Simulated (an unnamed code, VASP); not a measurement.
## TiTe2: VASP beside the unnamed code

The input POSCAR:

```
TiTe2
1.0
    3.7673810846      0.0000000000      0.0000000000
   -1.8836905423      3.2626477250      0.0000000000
    0.0000000000      0.0000000000     31.5739865632
Ti Te
1 2
Direct
    0.3333333333      0.6666666667      0.2850447783
    0.6666666667      0.3333333333      0.3408505278
    0.6666666667      0.3333333333      0.2292390288
```

The input INCAR.step1:

```
PREC = Accurate
ENCUT = 520
EDIFF = 1E-5
ISMEAR = 0
SIGMA = 0.01
LREAL = F
LASPH = T
NELM = 60
ALGO = Normal
ISIF = 2
LWAVE = T
LCHARG = F
LDIPOL = T
IDIPOL = 3
DIPOL = 0.5 0.5 0.285
NBANDS = 19
GGA = PE
```

The input INCAR.step2:

```
PREC = Accurate
ENCUT = 520
EDIFF = 1E-6
ISMEAR = 0
SIGMA = 0.01
LREAL = F
LASPH = T
NELM = 60
ALGO = Normal
ISIF = 2
LWAVE = F
LCHARG = F
LDIPOL = T
IDIPOL = 3
DIPOL = 0.5 0.5 0.285
GGA = PE
LHFCALC = T
AEXX = 0.25
PRECFOCK = Normal
NBANDS = 19
ISTART = 1
```

The input KPOINTS:

```
Automatic mesh
0
Gamma
  6 6 1
```

Input for the unnamed code:

```yaml
crystal:
  lattice:
    - [3.7673810846, 0.0, 0.0]
    - [-1.8836905423, 3.262647725, 0.0]
    - [0.0, 0.0, 31.5739865632]
  atoms:
    - { symbol: Ti, position: [0.3333333333, 0.6666666667, 0.2850447783] }
    - { symbol: Te, position: [0.6666666667, 0.3333333333, 0.3408505278] }
    - { symbol: Te, position: [0.6666666667, 0.3333333333, 0.2292390288] }
  periodic: [true, true, false]
kpoints:
  mp_grid: { grid: [6, 6, 1] }
  band_path:
    path:
      - [0.0, 0.0, 0.0]
      - [0.5, 0.0, 0.0]
      - [0.3333333333, 0.3333333333, 0.0]
      - [0.0, 0.421875, 0.0]
    npoints: 1
hamiltonian:
  xc: pbe0
scf:
  occupations: { method: fixed }
  n_extra_bands: 4
output:
  forces: true
  stress: true
  eigenvalues: true
```

Alike in both runs: task single point; functional PBE0; k mesh 6 × 6 × 1; no spin polarisation.

|  | VASP | unnamed code |
| --- | --- | --- |
| version | VASP 6.6.1 | unnamed code |
| potentials or method | VASP PAW PBE potentials, release 64 (Ti_sv, Te) | plane waves, PAW |
| plane-wave cutoff (eV) | 520 | 420 |
| occupations | gaussian, width 0.01 eV | fixed |
| valence electrons in the cell | 24 | 44 |

VASP gave:

| Property | Result |
| --- | --- |
| gap on the k mesh at the Fermi level (eV) | 1.77 |
| rms of the force components (eV/Å) | 0.127 |

**Question.** Estimate the unnamed code's values.

**Answer.** gap on the k mesh at the Fermi level (eV): 1.74; rms of the force components (eV/Å): 0.117.

Atom by atom the forces differ by 0.010 eV/Å (rms over components). VASP's potentials hold 24 valence electrons a cell and the unnamed code's 44, so a difference there can come from the potentials and not from the codes. The unnamed code's warnings: stress exchange threshold loose, stress scf threshold loose.

Neither program's run includes spin-orbit coupling.

Run times:

|  | VASP | unnamed code |
| --- | --- | --- |
| wall time | not given | 27 s |
| run on | 1 core | 2 threads |
| processor | virtual AMD Turin | AMD EPYC 7R13 (Zen 3) |
| GPUs | none | 1 NVIDIA H100 GPU |
| launch command | `mpirun -np 1 vasp_std > vasp.out` | not recorded |

Each run was timed once on a host shared with other jobs, which can slow it. A run may also have computed things that aren't shown. The unnamed code was a development build.
